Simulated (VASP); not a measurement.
# Mg4S (P-3m1) in VASP: further runs

Mg4S is run at these levels: PBE; tasks: single point.

Everything below comes from runs of VASP 6.6.1. Logs are shortened: lines on timing, memory, paths and dates and some standing lists are left out, and cuts for length are marked.

## 1. The cell of the first run

It takes space group P-3m1 (No. 164, trigonal). Conventional cell: a = 3.522 Å, b = 3.522 Å, c = 10.447 Å, α = 90.00°, β = 90.00°, γ = 120.00°. Mg (site symmetry 3m) has 3 S at 2.56 Å and 12 Mg at 3.19 to 3.71 Å within 3.8 Å. Within 4.2 Å of Mg (site symmetry 3m) lie 12 Mg at 3.17 to 3.52 Å. S (site symmetry -3m) has 6 Mg at 2.56 Å and 6 S at 3.52 Å within 3.6 Å.

## 2. Single point, PBE

Input file INCAR:

```
  PREC = Accurate
  ENCUT = 600
  EDIFF = 1E-6
  ISMEAR = 0
  SIGMA = 0.2
  LREAL = False
  LASPH = True
  NELM = 120
  ALGO = Normal
  ISIF = 2
  LWAVE = False
  LCHARG = False
  GGA = PE
  NBANDS = 15
  GGA_COMPAT = False
```

Input file KPOINTS:

```
Automatic mesh
0
Gamma
  5 5 2
```

Input file POSCAR:

```
Mg4S
1.0
    3.5223105994      0.0000000000      0.0000000000
   -1.7611552997      3.0504104591      0.0000000000
    0.0000000000      0.0000000000     10.4465328150
Mg S
4 1
Direct
    0.3333333333      0.6666666667      0.1484880129
    0.6666666667      0.3333333333      0.8515119871
    0.6666666667      0.3333333333      0.3839060056
    0.3333333333      0.6666666667      0.6160939944
    0.0000000000      0.0000000000      0.0000000000
```

Potentials or basis: VASP PAW PBE potentials, release 64 (Mg, S).

On the command line:

```sh
$ cat potpaw_PBE.64/Mg/POTCAR potpaw_PBE.64/S/POTCAR > POTCAR
$ mpirun -np 1 vasp_std > vasp.out
```

OUTCAR:

```text
PREC = Accurate
   ENCUT = 600
   EDIFF = 1E-6
   ISMEAR = 0
   LREAL = False
   LASPH = True
   NELM = 120
   ISIF = 2
   GGA = PE

 ion  position               nearest neighbor table
   1  0.333  0.667  0.148-   5 2.56   5 2.56   5 2.56   3 3.19   3 3.19   3 3.19
   2  0.667  0.333  0.852-   5 2.56   5 2.56   5 2.56   4 3.19   4 3.19   4 3.19
   3  0.667  0.333  0.384-   4 3.17   4 3.17   4 3.17   1 3.19   1 3.19   1 3.19
   4  0.333  0.667  0.616-   3 3.17   3 3.17   3 3.17   2 3.19   2 3.19   2 3.19
   5  0.000  0.000  0.000-   1 2.56   2 2.56   2 2.56   1 2.56   2 2.56   1 2.56

  LATTYP: Found a hexagonal cell.
 ALAT       =     3.5223105994
 C/A-ratio  =     2.9658181810

  Lattice vectors:

 A1 = (   3.5223105994,   0.0000000000,   0.0000000000)
 A2 = (  -1.7611552997,   3.0504104591,   0.0000000000)
 A3 = (   0.0000000000,   0.0000000000,  10.4465328150)

Analysis of symmetry for initial positions (statically):
=====================================================================
 Subroutine PRICEL returns:
 Original cell was already a primitive cell.

 Routine SETGRP: Setting up the symmetry group for a
 hexagonal supercell.

 Subroutine GETGRP returns: Found 12 space group operations
 (whereof 12 operations were pure point group operations)
 out of a pool of 24 trial point group operations.

The static configuration has the point symmetry D_3d.

Analysis of symmetry for dynamics (positions and initial velocities):
=====================================================================
 Subroutine PRICEL returns:
 Original cell was already a primitive cell.

 Routine SETGRP: Setting up the symmetry group for a
 hexagonal supercell.

 Subroutine GETGRP returns: Found 12 space group operations
 (whereof 12 operations were pure point group operations)
 out of a pool of 24 trial point group operations.

The dynamic configuration has the point symmetry D_3d.

 Subroutine INISYM returns: Found 12 space group operations
 (whereof 12 operations are pure point group operations),
 and found     1 'primitive' translations

----------------------------------------------------------------------------------------

                                     Primitive cell

  volume of cell :     112.2427

  direct lattice vectors                    reciprocal lattice vectors
     3.522310599  0.000000000  0.000000000     0.283904548  0.163912367  0.000000000
    -1.761155300  3.050410459  0.000000000     0.000000000  0.327824735  0.000000000
     0.000000000  0.000000000 10.446532815     0.000000000  0.000000000  0.095725540

  length of vectors
     3.522310599  3.522310599 10.446532815     0.327824735  0.327824735  0.095725540

  position of ions in fractional coordinates (direct lattice)
     0.333333333  0.666666667  0.148488013
     0.666666667  0.333333333  0.851511987
     0.666666667  0.333333333  0.383906006
     0.333333333  0.666666667  0.616093994
     0.000000000  0.000000000  0.000000000

  ion indices of the primitive-cell ions
   primitive index   ion index
                 1           1
                 2           2
                 3           3
                 4           4
                 5           5

----------------------------------------------------------------------------------------

 KPOINTS: Automatic mesh

Automatic generation of k-mesh.
 Grid dimensions read from file:
 generate k-points for:    5    5    2

 Generating k-lattice:

  Cartesian coordinates                     Fractional coordinates (reciprocal lattice)
     0.056780910  0.032782473  0.000000000     0.200000000  0.000000000  0.000000000
     0.000000000  0.065564947  0.000000000     0.000000000  0.200000000  0.000000000
     0.000000000  0.000000000  0.047862770     0.000000000  0.000000000  0.500000000

  Length of vectors
     0.065564947  0.065564947  0.047862770

  Shift w.r.t. Gamma in fractional coordinates (k-lattice)
     0.000000000  0.000000000  0.000000000

 Subroutine IBZKPT returns following result:
 ===========================================

 Found     10 irreducible k-points:

 Following reciprocal coordinates:
            Coordinates               Weight
  0.000000  0.000000  0.000000      1.000000
  0.200000  0.000000  0.000000      6.000000
  0.400000  0.000000  0.000000      6.000000
  0.200000  0.200000  0.000000      6.000000
  0.400000  0.200000  0.000000      6.000000
  0.000000  0.000000  0.500000      1.000000
  0.200000  0.000000  0.500000      6.000000
  0.400000  0.000000  0.500000      6.000000
  0.200000  0.200000  0.500000      6.000000
  0.400000  0.200000  0.500000      6.000000
   k-points           NKPTS =     10   k-points in BZ     NKDIM =     10   number of bands    NBANDS=     15
   number of dos      NEDOS =    301   number of ions     NIONS =      5
   total plane-waves  NPLWV =  65856
   dimension x,y,z NGX =    28 NGY =   28 NGZ =   84
   dimension x,y,z NGXF=    56 NGYF=   56 NGZF=  168
   ions per type =               4   1
   NGX,Y,Z   is equivalent  to a cutoff of  13.22, 13.22, 13.37 a.u.
   NGXF,Y,Z  is equivalent  to a cutoff of  26.43, 26.43, 26.74 a.u.
 SYSTEM =  unknown system
   PREC   = accura    normal or accurate (medium, high low for compatibility)
   ISTART =      0    job   : 0-new  1-cont  2-samecut
   ICHARG =      2    charge: 1-file 2-atom 10-const
   ISPIN  =      1    spin polarized calculation?
   LNONCOLLINEAR =      F non collinear calculations
   LSORBIT =      F    spin-orbit coupling
   LASPH  =      T    aspherical Exc in radial PAW
   ENCUT  =  600.0 eV  44.10 Ry    6.64 a.u.   7.03  7.03 20.86*2*pi/ulx,y,z
   NELM   =    120;   NELMIN=  2; NELMDL= -5     # of ELM steps
   EDIFF  = 0.1E-05   stopping-criterion for ELM
   LREAL  =      F    real-space projection
   EDIFFG = 0.1E-04   stopping-criterion for IOM
   NSW    =      0    number of steps for IOM
   IBRION =     -1    ionic relax: 0-MD 1-quasi-New 2-CG
   NFREE  =      0    steps in history (QN), initial steepest desc. (CG)
   ISIF   =      2    stress and relaxation
   ISYM   =      2    0-nonsym 1-usesym 2-fastsym
   POTIM  = 0.5000    time-step for ionic-motion
   TEBEG  =    0.0;   TEEND  =   0.0 temperature during run
   PSTRESS=    0.0 pullay stress
   NELECT =      14.0000    total number of electrons
   NUPDOWN=      -1.0000    fix difference up-down
   EMIN   =  10.00;   EMAX   =-10.00  energy-range for DOS
   EFERMI =   0.00;   METHOD = LEGACY
   ISMEAR =     0;   SIGMA  =   0.20  broadening in eV -4-tet -1-fermi 0-gaus
   EFERMI_NEDOS =   21; number of points for ismear=-14 and -15
   IALGO  =     38    algorithm
   IMIX   =      4    mixing-type and parameters
     AMIX     =   0.40;   BMIX     =  1.00
     AMIX_MAG =   1.60;   BMIX_MAG =  1.00
  volume/ion in A,a.u.               =      22.45       151.49
  Fermi-wavevector in a.u.,A,eV,Ry     =   0.817959  1.545718  9.103070  0.669057
  Thomas-Fermi vector in A             =   1.928500
   LORBIT       =      0    0 simple, 1 ext, 2 COOP (PROOUT), +10 PAW based schemes
   GGA     = PE    functional components
   LHFCALC =     F    Hartree Fock is set to
   AEXX    =    0.0000 exact exchange contribution
   IVDW    =     0    specifies the selected vdW correction
   LEPSILON=     F    determine dielectric tensor
   LRPA    =     F    only Hartree local field effects (RPA)
 non-spin polarized calculation
 Gauss-broadening in eV      SIGMA  =   0.20
  energy-cutoff  :      600.00
  volume of cell :      112.24
 maximum number of plane-waves:      3770
   NGX = 15   NGY = 15   NGZ = 41

 number of electron      14.0000002 magnetization

 Free energy of the ion-electron system (eV)
  ---------------------------------------------------
  ext. energy  EPLUGINS =         0.00000000
  ---------------------------------------------------
  free energy    TOTEN  =       -12.22062824 eV

  energy without entropy =      -12.16462672  energy(sigma->0) =      -12.19262748

 E-fermi :   3.0881     XC(G=0):  -8.6231

 val. band max:        3.0724839201   @ k =   0.2000   0.2000   0.5000
 cond. band min:       3.1833649861   @ k =   0.4000   0.0000   0.0000
 fundamental gap:      0.1108810660
 Fermi energy:         3.0880942928

 k-point     1 :       0.0000    0.0000    0.0000
  band No.  band energies     occupation
      1     -11.1750      2.00000
      2      -3.3417      2.00000
      3      -2.6864      2.00000
      4      -0.0781      2.00000
      5       0.6551      2.00000
      6       1.2471      2.00000
      7       1.2471      2.00000
      8       5.7254      0.00000
      9       6.2968      0.00000
     10       7.8610      0.00000
     11       9.4840      0.00000
     12       9.4840      0.00000
     13      11.3020      0.00000
     14      11.3020      0.00000
     15      11.9299      0.00000

 k-point     2 :       0.2000    0.0000    0.0000
  band No.  band energies     occupation
      1     -10.8433      2.00000
      2      -2.8291      2.00000
      3      -2.0776      2.00000
      4      -0.6767      2.00000
      5       0.4011      2.00000
      6       0.8400      2.00000
      7       1.4106      2.00000
      8       5.6448      0.00000
      9       7.0761      0.00000
     10       7.2905      0.00000
     11       7.8423      0.00000
     12       8.2688      0.00000
     13       9.3861      0.00000
     14       9.6940      0.00000
     15       9.7511      0.00000
[... 113 lines left out ...]
      3      -2.0131      2.00000
      4      -0.3907      2.00000
      5      -0.3558      2.00000
      6       0.6419      2.00000
      7       3.0725      1.08789
      8       4.9265      0.00000
      9       5.4461      0.00000
     10       6.2628      0.00000
     11       6.2807      0.00000
     12       6.6792      0.00000
     13       7.1083      0.00000
     14       7.4249      0.00000
     15       8.6966      0.00000

 k-point    10 :       0.4000    0.2000    0.5000
  band No.  band energies     occupation
      1      -9.9392      2.00000
      2      -2.8268      2.00000
      3      -1.1523      2.00000
      4      -1.1508      2.00000
      5       1.4239      2.00000
      6       2.0181      2.00000
      7       3.0070      1.43378
      8       3.0506      1.20905
      9       3.7988      0.00000
     10       4.5481      0.00000
     11       5.6535      0.00000
     12       6.0693      0.00000
     13       7.4991      0.00000
     14       7.7775      0.00000
     15       8.0169      0.00000

------------------------ aborting loop because EDIFF is reached ----------------------------------------

  FORCE on cell =-STRESS in cart. coord.  units (eV):
  Direction    XX          YY          ZZ          XY          YZ          ZX
  --------------------------------------------------------------------------------------
  -------------------------------------------------------------------------------------
  Total       -0.0898248     -0.0898248      0.1908667     -0.0000000      0.0000000      0.0000000
  in kB       -1.2821788     -1.2821788      2.7244731     -0.0000000      0.0000000      0.0000000
  external PRESSURE =       0.0533719 kB  Pullay stress =       0.0000000 kB

 VOLUME and BASIS-vectors are now :
 -----------------------------------------------------------------------------
  energy-cutoff  :      600.00
  volume of cell :      112.24
      direct lattice vectors                 reciprocal lattice vectors
     3.522310599  0.000000000  0.000000000     0.283904548  0.163912367  0.000000000
    -1.761155300  3.050410459  0.000000000     0.000000000  0.327824735  0.000000000
     0.000000000  0.000000000 10.446532815     0.000000000  0.000000000  0.095725540

 POSITION                                       TOTAL-FORCE (eV/Angst)
 -----------------------------------------------------------------------------------
     -0.00000      2.03361      1.55118         0.000000     -0.000000      0.006825
      1.76116      1.01680      8.89535         0.000000     -0.000000     -0.006825
      1.76116      1.01680      4.01049         0.000000      0.000000      0.006022
     -0.00000      2.03361      6.43605        -0.000000      0.000000     -0.006022
      0.00000      0.00000      0.00000        -0.000000      0.000000     -0.000000
 -----------------------------------------------------------------------------------
    total drift:                                0.000000      0.000000     -0.000000

  FREE ENERGIE OF THE ION-ELECTRON SYSTEM (eV)
  ---------------------------------------------------
  free  energy   TOTEN  =       -12.2206282362 eV

  energy  without entropy=      -12.1646267192  energy(sigma->0) =      -12.19262748
```

It took 30 s on 1 thread of Intel Xeon 8481C, shared host; peak memory 0.24 GiB.

Results:

```yaml
Free_energy: -12.2206 eV
Pressure: 0.0 GPa
Largest_force: 0.007 eV/Å
Band_gap_on_the_k_mesh: zero (bands 7 and 8 overlap by 0.02 eV)
```

Forces on the atoms (eV/Å):
```
Mg   0.000  0.000  0.007
Mg   0.000  0.000 -0.007
Mg   0.000  0.000  0.006
Mg   0.000  0.000 -0.006
S    0.000  0.000  0.000
```

Caveat: the k points lie up to 0.41 Å⁻¹ apart; semilocal functionals underestimate gaps, and a narrow one can read as zero.

## 3. Single point, PBE

Input file INCAR:

```
SYSTEM = Mg4S
PREC = Accurate ; ENCUT = 600
EDIFF = 1E-6 ; ISMEAR = 0
SIGMA = 0.1 ; LREAL = .False.
LASPH = .True. ; NELM = 120
ALGO = Normal ; ISIF = 2
LWAVE = .False. ; LCHARG = .True.
GGA = PE ; LELF = .True.
LVHAR = .True. ; NBANDS = 15
GGA_COMPAT = .False.
```

Input file KPOINTS:

```
regular mesh
0
Gamma
  6 6 2
  0 0 0
```

POSCAR is that of step 2.

Potentials or basis: VASP PAW PBE potentials, release 64 (Mg, S).

On the command line:

```sh
$ cat potpaw_PBE.64/Mg/POTCAR potpaw_PBE.64/S/POTCAR > POTCAR
$ mpirun -np 1 vasp_std > vasp.out
```

Run time: 42 s. Hardware: 1 thread of Intel Xeon 8481C, shared host; peak memory 0.25 GiB.

It converged, with:

| Quantity | Value |
| --- | --- |
| Free energy | -12.2100 eV |
| Pressure | 0.0 GPa |
| Largest force | 0.053 eV/Å |
| Band gap on the k mesh | zero (bands 7 and 8 overlap by 0.47 eV) |

Forces on the atoms (eV/Å):
```
Mg   0.000  0.000 -0.025
Mg   0.000  0.000  0.025
Mg   0.000  0.000  0.053
Mg   0.000  0.000 -0.053
S    0.000  0.000  0.000
```

Stress tensor (GPa, compression positive):
```
-0.09  0.00  0.00
 0.00 -0.09  0.00
 0.00  0.00  0.19
```

Levels at points of the mesh, in eV from the Fermi level:
```
           k point  band 5  band 6  band 7  band 8  band 9  band 10
(0.00, 0.00, 0.00)   -2.39   -1.79   -1.79    2.68    3.25     4.82
(0.50, 0.00, 0.00)   -1.85   -1.66   -1.27    0.28    1.35     1.49
(0.00, 0.00, 0.50)   -1.79   -1.79   -0.89    0.85    3.98     5.93
(0.50, 0.00, 0.50)   -2.09   -1.41   -0.53   -0.48    0.30     2.52
```

Caveat: semilocal functionals underestimate gaps, and a narrow one can read as zero.

The gap in the log of VASP goes by the Fermi energy; the results here count the filled bands.